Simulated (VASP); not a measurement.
# GaTc (P-6m2) in VASP: notebook

Runs on GaTc. Level: LDA. Tasks: single point.

Everything below comes from runs of VASP 6.6.1. Logs are shortened: lines on timing, memory, paths and dates and some standing lists are left out, and cuts for length are marked.

### 1 The cell of the first run

Symmetry: P-6m2, No. 187, hexagonal system. The conventional cell has a = 2.716 Å, b = 2.716 Å, c = 4.517 Å, α = 90.00°, β = 90.00°, γ = 120.00°. Ga (site symmetry -6m2) has 6 Ga at 2.72 Å and 6 Tc at 2.75 Å within 3.6 Å. Within 3.6 Å of Tc (site symmetry -6m2) lie 6 Tc at 2.72 Å and 6 Ga at 2.75 Å.

### 2 Single point, LDA

INCAR reads:

```
ALGO     = Normal         # electronic algorithm
EDIFF    = 1E-6           # SCF threshold, eV
ENCUT    = 520            # plane-wave cutoff, eV
ISIF     = 2              # what is computed and relaxed
ISMEAR   = -1             # smearing method
LASPH    = T              # aspherical terms in the spheres
LCHARG   = F              # write CHGCAR
LREAL    = F              # projectors in reciprocal space
LWAVE    = F              # write WAVECAR
NBANDS   = 20             # bands
NELM     = 60             # most SCF steps
PREC     = Accurate       # precision mode
SIGMA    = 0.1            # smearing width, eV
```

KPOINTS reads:

```
k-points
0
Gamma
  14 14 9
```

POSCAR reads:

```
GaTc
1.0
    2.7159265000      0.0000000000      0.0000000000
   -1.3579632500      2.3520613000      0.0000000000
    0.0000000000      0.0000000000      4.5166692521
Ga Tc
1 1
Direct
    0.6666666667      0.3333333333      0.5000000000
    0.3333333333      0.6666666667      0.0000000000
```

Potentials or basis: VASP PAW LDA potentials, release 64 (Ga_d, Tc_pv).

On the command line:

```
> cat potpaw_LDA.64/Ga_d/POTCAR potpaw_LDA.64/Tc_pv/POTCAR > POTCAR
> mpirun -np 1 vasp_std > vasp.out
```

OUTCAR:

```text
EDIFF = 1E-6
   ENCUT = 520
   ISIF = 2
   ISMEAR = -1
   LASPH = T
   LREAL = F
   NELM = 60
   PREC = Accurate

 ion  position               nearest neighbor table
   1  0.667  0.333  0.500-   2 2.75   2 2.75   2 2.75   2 2.75   2 2.75   2 2.75
   2  0.333  0.667  0.000-   1 2.75   1 2.75   1 2.75   1 2.75   1 2.75   1 2.75

  LATTYP: Found a hexagonal cell.
 ALAT       =     2.7159265000
 C/A-ratio  =     1.6630307382

  Lattice vectors:

 A1 = (   2.7159265000,   0.0000000000,   0.0000000000)
 A2 = (  -1.3579632500,   2.3520613000,   0.0000000000)
 A3 = (   0.0000000000,   0.0000000000,   4.5166692521)

Analysis of symmetry for initial positions (statically):
=====================================================================
 Subroutine PRICEL returns:
 Original cell was already a primitive cell.

 Routine SETGRP: Setting up the symmetry group for a
 hexagonal supercell.

 Subroutine GETGRP returns: Found 12 space group operations
 (whereof 12 operations were pure point group operations)
 out of a pool of 24 trial point group operations.

The static configuration has the point symmetry D_3h.

Analysis of symmetry for dynamics (positions and initial velocities):
=====================================================================
 Subroutine PRICEL returns:
 Original cell was already a primitive cell.

 Routine SETGRP: Setting up the symmetry group for a
 hexagonal supercell.

 Subroutine GETGRP returns: Found 12 space group operations
 (whereof 12 operations were pure point group operations)
 out of a pool of 24 trial point group operations.

The dynamic configuration has the point symmetry D_3h.

 Subroutine INISYM returns: Found 12 space group operations
 (whereof 12 operations are pure point group operations),
 and found     1 'primitive' translations

----------------------------------------------------------------------------------------

                                     Primitive cell

  volume of cell :      28.8526

  direct lattice vectors                    reciprocal lattice vectors
     2.715926500  0.000000000  0.000000000     0.368198477  0.212579494  0.000000000
    -1.357963250  2.352061300  0.000000000     0.000000000  0.425158987  0.000000000
     0.000000000  0.000000000  4.516669252     0.000000000  0.000000000  0.221402087

  length of vectors
     2.715926500  2.715926462  4.516669252     0.425158981  0.425158987  0.221402087

  position of ions in fractional coordinates (direct lattice)
     0.666666667  0.333333333  0.500000000
     0.333333333  0.666666667  0.000000000

  ion indices of the primitive-cell ions
   primitive index   ion index
                 1           1
                 2           2

----------------------------------------------------------------------------------------

 KPOINTS: k-points

Automatic generation of k-mesh.
 Grid dimensions read from file:
 generate k-points for:   14   14    9

 Generating k-lattice:

  Cartesian coordinates                     Fractional coordinates (reciprocal lattice)
     0.026299891  0.015184250  0.000000000     0.071428571  0.000000000  0.000000000
     0.000000000  0.030368499  0.000000000     0.000000000  0.071428571  0.000000000
     0.000000000  0.000000000  0.024600232     0.000000000  0.000000000  0.111111111

  Length of vectors
     0.030368499  0.030368499  0.024600232

  Shift w.r.t. Gamma in fractional coordinates (k-lattice)
     0.000000000  0.000000000  0.000000000

 Subroutine IBZKPT returns following result:
 ===========================================

 Found    120 irreducible k-points:

 Following reciprocal coordinates:
            Coordinates               Weight
  0.000000  0.000000  0.000000      1.000000
  0.071429 -0.000000  0.000000      6.000000
  0.142857  0.000000  0.000000      6.000000
  0.214286  0.000000  0.000000      6.000000
  0.285714  0.000000  0.000000      6.000000
  0.357143  0.000000  0.000000      6.000000
[... 16 lines left out ...]
  0.285714  0.285714  0.000000      6.000000
  0.357143  0.285714  0.000000      6.000000
 [... further k-points ...]
   k-points           NKPTS =    120   k-points in BZ     NKDIM =    120   number of bands    NBANDS=     20
   number of dos      NEDOS =    301   number of ions     NIONS =      2
   total plane-waves  NPLWV =  14400
   dimension x,y,z NGX =    20 NGY =   20 NGZ =   36
   dimension x,y,z NGXF=    40 NGYF=   40 NGZF=   72
   ions per type =               1   1
   NGX,Y,Z   is equivalent  to a cutoff of  12.24, 12.24, 13.25 a.u.
   NGXF,Y,Z  is equivalent  to a cutoff of  24.48, 24.48, 26.50 a.u.
 SYSTEM =  unknown system
   PREC   = accura    normal or accurate (medium, high low for compatibility)
   ISTART =      0    job   : 0-new  1-cont  2-samecut
   ICHARG =      2    charge: 1-file 2-atom 10-const
   ISPIN  =      1    spin polarized calculation?
   LNONCOLLINEAR =      F non collinear calculations
   LSORBIT =      F    spin-orbit coupling
   LASPH  =      T    aspherical Exc in radial PAW
   ENCUT  =  520.0 eV  38.22 Ry    6.18 a.u.   5.05  5.05  8.40*2*pi/ulx,y,z
   NELM   =     60;   NELMIN=  2; NELMDL= -5     # of ELM steps
   EDIFF  = 0.1E-05   stopping-criterion for ELM
   LREAL  =      F    real-space projection
   EDIFFG = 0.1E-04   stopping-criterion for IOM
   NSW    =      0    number of steps for IOM
   IBRION =     -1    ionic relax: 0-MD 1-quasi-New 2-CG
   NFREE  =      0    steps in history (QN), initial steepest desc. (CG)
   ISIF   =      2    stress and relaxation
   ISYM   =      2    0-nonsym 1-usesym 2-fastsym
   POTIM  = 0.5000    time-step for ionic-motion
   TEBEG  =    0.0;   TEEND  =   0.0 temperature during run
   PSTRESS=    0.0 pullay stress
   NELECT =      26.0000    total number of electrons
   NUPDOWN=      -1.0000    fix difference up-down
   EMIN   =  10.00;   EMAX   =-10.00  energy-range for DOS
   EFERMI =   0.00;   METHOD = LEGACY
   ISMEAR =    -1;   SIGMA  =   0.10  broadening in eV -4-tet -1-fermi 0-gaus
   EFERMI_NEDOS =   21; number of points for ismear=-14 and -15
   IALGO  =     38    algorithm
   IMIX   =      4    mixing-type and parameters
     AMIX     =   0.40;   BMIX     =  1.00
     AMIX_MAG =   1.60;   BMIX_MAG =  1.00
  volume/ion in A,a.u.               =      14.43        97.35
  Fermi-wavevector in a.u.,A,eV,Ry     =   1.581264  2.988155 34.019938  2.500395
  Thomas-Fermi vector in A             =   2.681366
   LORBIT       =      0    0 simple, 1 ext, 2 COOP (PROOUT), +10 PAW based schemes
   GGA     = CA    functional components
   LHFCALC =     F    Hartree Fock is set to
   AEXX    =    0.0000 exact exchange contribution
   IVDW    =     0    specifies the selected vdW correction
   LEPSILON=     F    determine dielectric tensor
   LRPA    =     F    only Hartree local field effects (RPA)
 non-spin polarized calculation
  energy-cutoff  :      520.00
  volume of cell :       28.85
 maximum number of plane-waves:       792
   NGX = 11   NGY = 11   NGZ = 17

 number of electron      26.0000005 magnetization

 Free energy of the ion-electron system (eV)
  ---------------------------------------------------
  ext. energy  EPLUGINS =         0.00000000
  ---------------------------------------------------
  free energy    TOTEN  =       -15.30566325 eV

  energy without entropy =      -15.24743382  energy(sigma->0) =      -15.27654854

 E-fermi :  10.2966     XC(G=0): -13.3873

 val. band max:       10.2964149098   @ k =   0.2143   0.0000   0.1111
 cond. band min:      10.3078343590   @ k =   0.2857   0.0714   0.2222
 fundamental gap:      0.0114194492
 Fermi energy:        10.2965708643

 k-point     1 :       0.0000    0.0000    0.0000
  band No.  band energies     occupation
      1     -28.5231      2.00000
      2     -27.9124      2.00000
      3     -27.9124      2.00000
      4      -5.0008      2.00000
      5      -4.9450      2.00000
      6      -4.9450      2.00000
[... 12 lines left out ...]
     19      24.5742      0.00000
     20      26.9351      0.00000

 k-point     2 :       0.0714   -0.0000    0.0000
  band No.  band energies     occupation
      1     -28.5151      2.00000
      2     -27.9657      2.00000
      3     -27.9245      2.00000
      4      -4.9857      2.00000
      5      -4.9491      2.00000
      6      -4.9259      2.00000
[... 12 lines left out ...]
     19      24.9812      0.00000
     20      27.1880      0.00000

 k-point     3 :       0.1429    0.0000    0.0000
  band No.  band energies     occupation
      1     -28.4927      2.00000
      2     -28.1133      2.00000
      3     -27.9584      2.00000
      4      -4.9988      2.00000
      5      -4.9086      2.00000
      6      -4.8720      2.00000
[... 12 lines left out ...]
     19      25.1215      0.00000
     20      26.9254      0.00000

 k-point     4 :       0.2143    0.0000    0.0000
  band No.  band energies     occupation
      1     -28.4602      2.00000
      2     -28.3226      2.00000
      3     -28.0070      2.00000
      4      -5.0444      2.00000
      5      -4.8310      2.00000
      6      -4.7931      2.00000
[... 12 lines left out ...]
     19      24.8038      0.00000
     20      24.9817      0.00000

 k-point     5 :       0.2857    0.0000    0.0000
  band No.  band energies     occupation
      1     -28.5497      2.00000
      2     -28.4239      2.00000
      3     -28.0605      2.00000
      4      -5.0978      2.00000
      5      -4.8072      2.00000
      6      -4.7514      2.00000
[... 12 lines left out ...]
     19      23.2935      0.00000
     20      24.4051      0.00000

 k-point     6 :       0.3571    0.0000    0.0000
  band No.  band energies     occupation
      1     -28.7499      2.00000
      2     -28.3910      2.00000
      3     -28.1084      2.00000
      4      -5.1469      2.00000
      5      -4.8649      2.00000
      6      -4.6856      2.00000
[... 12 lines left out ...]
     19      21.8865      0.00000
     20      24.0978      0.00000

 k-point     7 :       0.4286    0.0000    0.0000
  band No.  band energies     occupation
      1     -28.8861      2.00000
      2     -28.3682      2.00000
      3     -28.1413      2.00000
      4      -5.1813      2.00000
      5      -4.9043      2.00000
      6      -4.6907      2.00000
[... 12 lines left out ...]
     19      20.8471      0.00000
     20      23.6870      0.00000
[... 277 lines left out ...]
 k-point    20 :       0.2143    0.2143    0.0000
  band No.  band energies     occupation
      1     -28.6857      2.00000
      2     -28.3825      2.00000
      3     -28.2452      2.00000
      4      -5.0113      2.00000
      5      -4.8473      2.00000
      6      -4.8191      2.00000
[... 12 lines left out ...]
     19      22.4810      0.00000
     20      25.2786      0.00000

 k-point    21 :       0.2857    0.2143    0.0000
  band No.  band energies     occupation
      1     -28.7590      2.00000
      2     -28.3601      2.00000
      3     -28.3422      2.00000
      4      -5.0060      2.00000
      5      -4.8692      2.00000
      6      -4.7700      2.00000
[... 12 lines left out ...]
     19      21.5234      0.00000
     20      24.1971      0.00000

 k-point    22 :       0.3571    0.2143    0.0000
  band No.  band energies     occupation
      1     -28.7942      2.00000
      2     -28.4012      2.00000
      3     -28.3476      2.00000
      4      -5.0091      2.00000
      5      -4.8800      2.00000
      6      -4.7623      2.00000
[... 12 lines left out ...]
     19      20.5770      0.00000
     20      22.7009      0.00000

 k-point    23 :       0.2857    0.2857    0.0000
  band No.  band energies     occupation
      1     -28.7371      2.00000
      2     -28.4748      2.00000
      3     -28.3458      2.00000
      4      -4.9388      2.00000
      5      -4.8653      2.00000
      6      -4.7816      2.00000
[... 12 lines left out ...]
     19      20.7146      0.00000
     20      23.1919      0.00000

 k-point    24 :       0.3571    0.2857    0.0000
  band No.  band energies     occupation
      1     -28.7032      2.00000
      2     -28.5482      2.00000
      3     -28.3407      2.00000
      4      -4.9059      2.00000
      5      -4.8586      2.00000
      6      -4.7995      2.00000
[... 12 lines left out ...]
     19      21.3715      0.00000
     20      22.3302      0.00000

 [... further k-points ...]

------------------------ aborting loop because EDIFF is reached ----------------------------------------

  FORCE on cell =-STRESS in cart. coord.  units (eV):
  Direction    XX          YY          ZZ          XY          YZ          ZX
  --------------------------------------------------------------------------------------
  -------------------------------------------------------------------------------------
  Total        0.4971403      0.4971403     -4.3837533      0.0000000     -0.0000000      0.0000000
  in kB       27.6060739     27.6060729   -243.4286826      0.0000000     -0.0000000      0.0000000
  external PRESSURE =     -62.7388453 kB  Pullay stress =       0.0000000 kB

 VOLUME and BASIS-vectors are now :
 -----------------------------------------------------------------------------
  energy-cutoff  :      520.00
  volume of cell :       28.85
      direct lattice vectors                 reciprocal lattice vectors
     2.715926500  0.000000000  0.000000000     0.368198477  0.212579494  0.000000000
    -1.357963250  2.352061300  0.000000000     0.000000000  0.425158987  0.000000000
     0.000000000  0.000000000  4.516669252     0.000000000  0.000000000  0.221402087

 POSITION                                       TOTAL-FORCE (eV/Angst)
 -----------------------------------------------------------------------------------
      1.35796      0.78402      2.25833        -0.000000      0.000000      0.000000
     -0.00000      1.56804      0.00000         0.000000      0.000000      0.000000
 -----------------------------------------------------------------------------------
    total drift:                                0.000001     -0.000000      0.000000

  FREE ENERGIE OF THE ION-ELECTRON SYSTEM (eV)
  ---------------------------------------------------
  free  energy   TOTEN  =       -15.3056632548 eV

  energy  without entropy=      -15.2474338208  energy(sigma->0) =      -15.27654854
```

Wall time 42 s (1 thread of AMD EPYC 7R43 (Zen 3), shared host); peak memory 0.15 GiB.

Results:

```
Free energy            : -15.3057 eV
Pressure               : -6.3 GPa
Band gap on the k mesh : zero (bands 13 and 14 overlap by 1.49 eV)
```

Stress tensor (GPa, compression positive):
```
  2.76   0.00   0.00
  0.00   2.76   0.00
  0.00   0.00 -24.34
```

Caveat: the stress differs along the axes, from -24 to 3 GPa.

[end of part 1 of 3]
